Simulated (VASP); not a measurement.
# ZrGa26As27 (a cell with a defect) in VASP: single point with PBE

Aim: the single point of ZrGa26As27 (a cell with a defect) with PBE.

Program: VASP 6.6.1. These are calculated values, not measurements. Logs are shortened: lines on timing, memory, paths and dates and some standing lists are left out, and cuts for length are marked.

### Step 1. The cell of the first run

The cell holds a defect, 54 atoms: a = 11.993 Å, b = 11.993 Å, c = 11.993 Å, α = 60.00°, β = 60.00°, γ = 60.00°.

### Step 2. Single point, PBE

INCAR reads:

```
  PREC = Accurate
  ENCUT = 520
  EDIFF = 1E-6
  ISMEAR = -1
  SIGMA = 0.01
  LREAL = Auto
  LASPH = True
  NELM = 100
  ALGO = Normal
  ISIF = 2
  LWAVE = False
  LCHARG = True
  GGA = PE
  LELF = True
  LVHAR = True
  NELECT = 484.0
  NBANDS = 276
  LUSENCCL = False
```

KPOINTS reads:

```
regular mesh
0
Gamma
  2 2 2
```

POSCAR reads:

```
ZrGa26As27
1.0
    0.0000000000      8.4805500000      8.4805500000
    8.4805500000      0.0000000000      8.4805500000
    8.4805500000      8.4805500000      0.0000000000
Zr Ga As
1 26 27
Direct
    0.0000000000      0.0000000000      0.0000000000
   -0.0015076369     -0.0015076369      0.3385983348
   -0.0015076369     -0.0015076369      0.6644169390
   -0.0015076369      0.3385983348     -0.0015076369
   -0.0014862297      0.3338287432      0.3338287432
   -0.0015076369      0.3385983348      0.6644169390
   -0.0015076369      0.6644169390     -0.0015076369
   -0.0015076369      0.6644169390      0.3385983348
   -0.0005135355      0.6668378452      0.6668378452
    0.3385983348     -0.0015076369     -0.0015076369
    0.3338287432     -0.0014862297      0.3338287432
    0.3385983348     -0.0015076369      0.6644169390
    0.3338287432      0.3338287432     -0.0014862297
    0.3338287432      0.3338287432      0.3338287432
    0.3337357283      0.3337357283      0.6662642717
    0.3385983348      0.6644169390     -0.0015076369
    0.3337357283      0.6662642717      0.3337357283
    0.3337357283      0.6662642717      0.6662642717
    0.6644169390     -0.0015076369     -0.0015076369
    0.6644169390     -0.0015076369      0.3385983348
    0.6668378452     -0.0005135355      0.6668378452
    0.6644169390      0.3385983348     -0.0015076369
    0.6662642717      0.3337357283      0.3337357283
    0.6662642717      0.3337357283      0.6662642717
    0.6668378452      0.6668378452     -0.0005135355
    0.6662642717      0.6662642717      0.3337357283
    0.6668378452      0.6668378452      0.6668378452
    0.0876260391      0.0876260391      0.0876260391
    0.0840243098      0.0840243098      0.4159756902
    0.0876260391      0.0876260391      0.7371218826
    0.0840243098      0.4159756902      0.0840243098
    0.0840243098      0.4159756902      0.4159756902
    0.0840277882      0.4171253675      0.7494234221
    0.0876260391      0.7371218826      0.0876260391
    0.0840277882      0.7494234221      0.4171253675
    0.0840277882      0.7494234221      0.7494234221
    0.4159756902      0.0840243098      0.0840243098
    0.4159756902      0.0840243098      0.4159756902
    0.4171253675      0.0840277882      0.7494234221
    0.4159756902      0.4159756902      0.0840243098
    0.4168289003      0.4168289003      0.4168289003
    0.4168289003      0.4168289003      0.7495132991
    0.4171253675      0.7494234221      0.0840277882
    0.4168289003      0.7495132991      0.4168289003
    0.4171253675      0.7494234221      0.7494234221
    0.7371218826      0.0876260391      0.0876260391
    0.7494234221      0.0840277882      0.4171253675
    0.7494234221      0.0840277882      0.7494234221
    0.7494234221      0.4171253675      0.0840277882
    0.7495132991      0.4168289003      0.4168289003
    0.7494234221      0.4171253675      0.7494234221
    0.7494234221      0.7494234221      0.0840277882
    0.7494234221      0.7494234221      0.4171253675
    0.7500000000      0.7500000000      0.7500000000
```

Potentials or basis: VASP PAW PBE potentials, release 64 (Zr_sv, Ga_d, As).

Run with:

```bash
$ cat potpaw_PBE.64/Zr_sv/POTCAR potpaw_PBE.64/Ga_d/POTCAR potpaw_PBE.64/As/POTCAR > POTCAR
$ mpirun -np 1 vasp_std > vasp.out
```

OUTCAR:

```text
PREC = Accurate
   ENCUT = 520
   EDIFF = 1E-6
   ISMEAR = -1
   LREAL = Auto
   LASPH = True
   NELM = 100
   ISIF = 2
   GGA = PE
   NELECT = 484.0

 ion  position               nearest neighbor table
   1  0.000  0.000  0.000-  28 2.57  30 2.57  34 2.57  46 2.57
   2  0.998  0.998  0.339-  29 2.43  35 2.44  47 2.44  28 2.46
   3  0.998  0.998  0.664-  29 2.43  36 2.44  48 2.44  30 2.46
   4  0.998  0.339  0.998-  31 2.43  33 2.44  49 2.44  28 2.46
   5  0.999  0.334  0.334-  50 2.44  31 2.45  29 2.45  32 2.45
   6  0.998  0.339  0.664-  32 2.43  33 2.44  51 2.44  30 2.46
[... 46 lines left out ...]
  53  0.749  0.749  0.417-   8 2.44  20 2.44  26 2.45  27 2.45
  54  0.750  0.750  0.750-  27 2.44  21 2.44  25 2.44   9 2.44

  LATTYP: Found a face centered cubic cell.
 ALAT       =    16.9611000000

  Lattice vectors:

 A1 = (   0.0000000000,   8.4805500000,   8.4805500000)
 A2 = (   8.4805500000,   0.0000000000,   8.4805500000)
 A3 = (   8.4805500000,   8.4805500000,   0.0000000000)

Analysis of symmetry for initial positions (statically):
=====================================================================
 Subroutine PRICEL returns:
 Original cell was already a primitive cell.

 Routine SETGRP: Setting up the symmetry group for a
 face centered cubic supercell.

 Subroutine GETGRP returns: Found 24 space group operations
 (whereof 24 operations were pure point group operations)
 out of a pool of 48 trial point group operations.

The static configuration has the point symmetry T_d .

Analysis of symmetry for dynamics (positions and initial velocities):
=====================================================================
 Subroutine PRICEL returns:
 Original cell was already a primitive cell.

 Routine SETGRP: Setting up the symmetry group for a
 face centered cubic supercell.

 Subroutine GETGRP returns: Found 24 space group operations
 (whereof 24 operations were pure point group operations)
 out of a pool of 48 trial point group operations.

The dynamic configuration has the point symmetry T_d .

 Subroutine INISYM returns: Found 24 space group operations
 (whereof 24 operations are pure point group operations),
 and found     1 'primitive' translations

----------------------------------------------------------------------------------------

                                     Primitive cell

  volume of cell :    1219.8377

  direct lattice vectors                    reciprocal lattice vectors
     0.000000000  8.480550000  8.480550000    -0.058958440  0.058958440  0.058958440
     8.480550000  0.000000000  8.480550000     0.058958440 -0.058958440  0.058958440
     8.480550000  8.480550000  0.000000000     0.058958440  0.058958440 -0.058958440

  length of vectors
    11.993308826 11.993308826 11.993308826     0.102119014  0.102119014  0.102119014

  position of ions in fractional coordinates (direct lattice)
     0.000000000  0.000000000  0.000000000
     0.998492363  0.998492363  0.338598335
     0.998492363  0.998492363  0.664416939
     0.998492363  0.338598335  0.998492363
     0.998513770  0.333828743  0.333828743
     0.998492363  0.338598335  0.664416939
[... 46 lines left out ...]
     0.749423422  0.749423422  0.417125367
     0.750000000  0.750000000  0.750000000

  ion indices of the primitive-cell ions
   primitive index   ion index
                 1           1
                 2           2
                 3           3
                 4           4
                 5           5
                 6           6
[... 46 lines left out ...]
                53          53
                54          54

----------------------------------------------------------------------------------------

 KPOINTS: regular mesh

Automatic generation of k-mesh.
 Grid dimensions read from file:
 generate k-points for:    2    2    2

 Generating k-lattice:

  Cartesian coordinates                     Fractional coordinates (reciprocal lattice)
    -0.029479220  0.029479220  0.029479220     0.500000000  0.000000000  0.000000000
     0.029479220 -0.029479220  0.029479220     0.000000000  0.500000000  0.000000000
     0.029479220  0.029479220 -0.029479220     0.000000000  0.000000000  0.500000000

  Length of vectors
     0.051059507  0.051059507  0.051059507

  Shift w.r.t. Gamma in fractional coordinates (k-lattice)
     0.000000000  0.000000000  0.000000000

 Subroutine IBZKPT returns following result:
 ===========================================

 Found      3 irreducible k-points:

 Following reciprocal coordinates:
            Coordinates               Weight
  0.000000  0.000000  0.000000      1.000000
  0.500000  0.000000  0.000000      4.000000
  0.500000  0.500000  0.000000      3.000000
   k-points           NKPTS =      3   k-points in BZ     NKDIM =      3   number of bands    NBANDS=    276
   number of dos      NEDOS =    301   number of ions     NIONS =     54
   total plane-waves  NPLWV = 729000
   dimension x,y,z NGX =    90 NGY =   90 NGZ =   90
   dimension x,y,z NGXF=   180 NGYF=  180 NGZF=  180
   ions per type =               1  26  27
   NGX,Y,Z   is equivalent  to a cutoff of  12.48, 12.48, 12.48 a.u.
   NGXF,Y,Z  is equivalent  to a cutoff of  24.95, 24.95, 24.95 a.u.
 SYSTEM =  unknown system
   PREC   = accura    normal or accurate (medium, high low for compatibility)
   ISTART =      0    job   : 0-new  1-cont  2-samecut
   ICHARG =      2    charge: 1-file 2-atom 10-const
   ISPIN  =      1    spin polarized calculation?
   LNONCOLLINEAR =      F non collinear calculations
   LSORBIT =      F    spin-orbit coupling
   LASPH  =      T    aspherical Exc in radial PAW
   ENCUT  =  520.0 eV  38.22 Ry    6.18 a.u.  22.30 22.30 22.30*2*pi/ulx,y,z
   NELM   =    100;   NELMIN=  2; NELMDL= -5     # of ELM steps
   EDIFF  = 0.1E-05   stopping-criterion for ELM
   LREAL  =      T    real-space projection
   EDIFFG = 0.1E-04   stopping-criterion for IOM
   NSW    =      0    number of steps for IOM
   IBRION =     -1    ionic relax: 0-MD 1-quasi-New 2-CG
   NFREE  =      0    steps in history (QN), initial steepest desc. (CG)
   ISIF   =      2    stress and relaxation
   ISYM   =      2    0-nonsym 1-usesym 2-fastsym
   POTIM  = 0.5000    time-step for ionic-motion
   TEBEG  =    0.0;   TEEND  =   0.0 temperature during run
   PSTRESS=    0.0 pullay stress
   NELECT =     484.0000    total number of electrons
   NUPDOWN=      -1.0000    fix difference up-down
   EMIN   =  10.00;   EMAX   =-10.00  energy-range for DOS
   EFERMI =   0.00;   METHOD = LEGACY
   ISMEAR =    -1;   SIGMA  =   0.01  broadening in eV -4-tet -1-fermi 0-gaus
   EFERMI_NEDOS =   21; number of points for ismear=-14 and -15
   IALGO  =     38    algorithm
   IMIX   =      4    mixing-type and parameters
     AMIX     =   0.40;   BMIX     =  1.00
     AMIX_MAG =   1.60;   BMIX_MAG =  1.00
  volume/ion in A,a.u.               =      22.59       152.44
  Fermi-wavevector in a.u.,A,eV,Ry     =   1.202973  2.273290 19.689595  1.447144
  Thomas-Fermi vector in A             =   2.338740
   LORBIT       =      0    0 simple, 1 ext, 2 COOP (PROOUT), +10 PAW based schemes
   GGA     = PE    functional components
   LHFCALC =     F    Hartree Fock is set to
   AEXX    =    0.0000 exact exchange contribution
   IVDW    =     0    specifies the selected vdW correction
   LEPSILON=     F    determine dielectric tensor
   LRPA    =     F    only Hartree local field effects (RPA)
 non-spin polarized calculation
  energy-cutoff  :      520.00
  volume of cell :     1219.84
 maximum number of plane-waves:     32916
 NGX is ok and might be reduce to    90

 number of electron     483.9999972 magnetization

 Free energy of the ion-electron system (eV)
  ---------------------------------------------------
  ext. energy  EPLUGINS =         0.00000000
  ---------------------------------------------------
  free energy    TOTEN  =      -231.49476615 eV

  energy without entropy =     -231.49476615  energy(sigma->0) =     -231.49476615

 E-fermi :   4.1975     XC(G=0):  -9.5921

 val. band max:        3.9183288941   @ k =   0.0000   0.0000   0.0000
 cond. band min:       4.6128181442   @ k =   0.0000   0.0000   0.0000
 fundamental gap:      0.6944892501
 Fermi energy:         4.1975330041

 k-point     1 :       0.0000    0.0000    0.0000
  band No.  band energies     occupation
      1     -45.3288      2.00000
      2     -23.4138      2.00000
      3     -23.4138      2.00000
      4     -23.4138      2.00000
      5     -10.8909      2.00000
      6     -10.8848      2.00000
[... 246 lines left out ...]
    253       5.4782      0.00000
    254       5.6591      0.00000

 k-point     2 :       0.5000    0.0000    0.0000
  band No.  band energies     occupation
      1     -45.3288      2.00000
      2     -23.4138      2.00000
      3     -23.4138      2.00000
      4     -23.4138      2.00000
      5     -10.8902      2.00000
      6     -10.8881      2.00000
[... 246 lines left out ...]
    253       6.0016      0.00000
    254       6.2131      0.00000

 k-point     3 :       0.5000    0.5000    0.0000
  band No.  band energies     occupation
      1     -45.3288      2.00000
      2     -23.4139      2.00000
      3     -23.4139      2.00000
      4     -23.4139      2.00000
      5     -10.8943      2.00000
      6     -10.8871      2.00000
[... 246 lines left out ...]
    253       6.4134      0.00000
    254       6.4926      0.00000
 [bands above 254 left out]

------------------------ aborting loop because EDIFF is reached ----------------------------------------

  FORCE on cell =-STRESS in cart. coord.  units (eV):
  Direction    XX          YY          ZZ          XY          YZ          ZX
  --------------------------------------------------------------------------------------
  -------------------------------------------------------------------------------------
  Total       23.1536951     23.1536951     23.1536951      0.0000000      0.0000000     -0.0000000
  in kB       30.4108696     30.4108696     30.4108696      0.0000000      0.0000000     -0.0000000
  external PRESSURE =      30.4108696 kB  Pullay stress =       0.0000000 kB

 VOLUME and BASIS-vectors are now :
 -----------------------------------------------------------------------------
  energy-cutoff  :      520.00
  volume of cell :     1219.84
      direct lattice vectors                 reciprocal lattice vectors
     0.000000000  8.480550000  8.480550000    -0.058958440  0.058958440  0.058958440
     8.480550000  0.000000000  8.480550000     0.058958440 -0.058958440  0.058958440
     8.480550000  8.480550000  0.000000000     0.058958440  0.058958440 -0.058958440

 POSITION                                       TOTAL-FORCE (eV/Angst)
 -----------------------------------------------------------------------------------
      0.00000      0.00000      0.00000        -0.000000     -0.000000      0.000000
     11.33926     11.33926     16.93553        -0.001235     -0.001235     -0.002765
     14.10239     14.10239     16.93553         0.001235      0.001235     -0.002765
     11.33926     16.93553     11.33926        -0.001235     -0.002765     -0.001235
      5.66210     11.29900     11.29900         0.001791     -0.001791     -0.001791
      8.50612     14.10239     11.33926         0.002765      0.001235     -0.001235
[... 46 lines left out ...]
      9.89298      9.89298     12.71105        -0.001139     -0.001139     -0.009479
     12.72082     12.72082     12.72082        -0.000000     -0.000000      0.000000
 -----------------------------------------------------------------------------------
    total drift:                                0.000033      0.000033      0.000033

  FREE ENERGIE OF THE ION-ELECTRON SYSTEM (eV)
  ---------------------------------------------------
  free  energy   TOTEN  =      -231.4947661515 eV

  energy  without entropy=     -231.4947661515  energy(sigma->0) =     -231.49476615
```

It took 3.6 min on 1 × NVIDIA H100 80GB with 1 thread of Intel Xeon 8481C, shared host; peak memory 2.2 GiB.

Results:

* Free energy: -231.4948 eV
* Largest force: 0.013 eV/Å

Forces on the atoms (eV/Å):
```
Zr   0.000  0.000  0.000
Ga  -0.001 -0.001 -0.003
Ga   0.001  0.001 -0.003
Ga  -0.001 -0.003 -0.001
Ga   0.002 -0.002 -0.002
Ga   0.003  0.001 -0.001
Ga   0.001 -0.003  0.001
Ga   0.003 -0.001  0.001
Ga   0.002 -0.002 -0.002
Ga  -0.003 -0.001 -0.001
Ga  -0.002  0.002 -0.002
Ga   0.001  0.003 -0.001
Ga  -0.002 -0.002  0.002
Ga   0.002  0.002  0.002
Ga   0.000  0.000  0.002
Ga   0.001 -0.001  0.003
Ga   0.000  0.002  0.000
Ga  -0.002  0.000  0.000
Ga  -0.003  0.001  0.001
Ga  -0.001  0.003  0.001
Ga  -0.002  0.002 -0.002
Ga  -0.001  0.001  0.003
Ga   0.002  0.000  0.000
Ga   0.000 -0.002  0.000
Ga  -0.002 -0.002  0.002
Ga   0.000  0.000 -0.002
Ga   0.002  0.002  0.002
As   0.008  0.008  0.008
As   0.000  0.000  0.010
As  -0.008 -0.008  0.008
As   0.000  0.010  0.000
As  -0.010  0.000  0.000
As  -0.001  0.001  0.009
As  -0.008  0.008 -0.008
As  -0.001  0.009  0.001
As  -0.009  0.001  0.001
As   0.010  0.000  0.000
As   0.000 -0.010  0.000
As   0.001 -0.001  0.009
As   0.000  0.000 -0.010
As   0.001  0.001  0.001
As  -0.001 -0.001  0.001
As   0.001  0.009 -0.001
As  -0.001  0.001 -0.001
As  -0.009 -0.001 -0.001
As   0.008 -0.008 -0.008
As   0.009 -0.001  0.001
As   0.001 -0.009  0.001
As   0.009  0.001 -0.001
As   0.001 -0.001 -0.001
As  -0.001 -0.009 -0.001
As   0.001  0.001 -0.009
As  -0.001 -0.001 -0.009
As   0.000  0.000  0.000
```

Levels at points of the mesh, in eV from the Fermi level:
```
           k point  band 239  band 240  band 241  band 242  band 243  band 244  band 245  band 246
(0.00, 0.00, 0.00)     -1.02     -0.28     -0.28     -0.28      0.42      0.50      0.50      1.02
(0.50, 0.00, 0.00)     -0.73     -0.73     -0.52     -0.52      0.74      0.74      0.80      1.19
(0.50, 0.50, 0.00)     -0.79     -0.79     -0.74     -0.72      0.60      1.02      1.10      1.62
```

Caveat: the cell carries a net charge on a neutralising background, which shifts energy and pressure; the cell is charged against a uniform background, so pressure and absolute levels hang on convention.
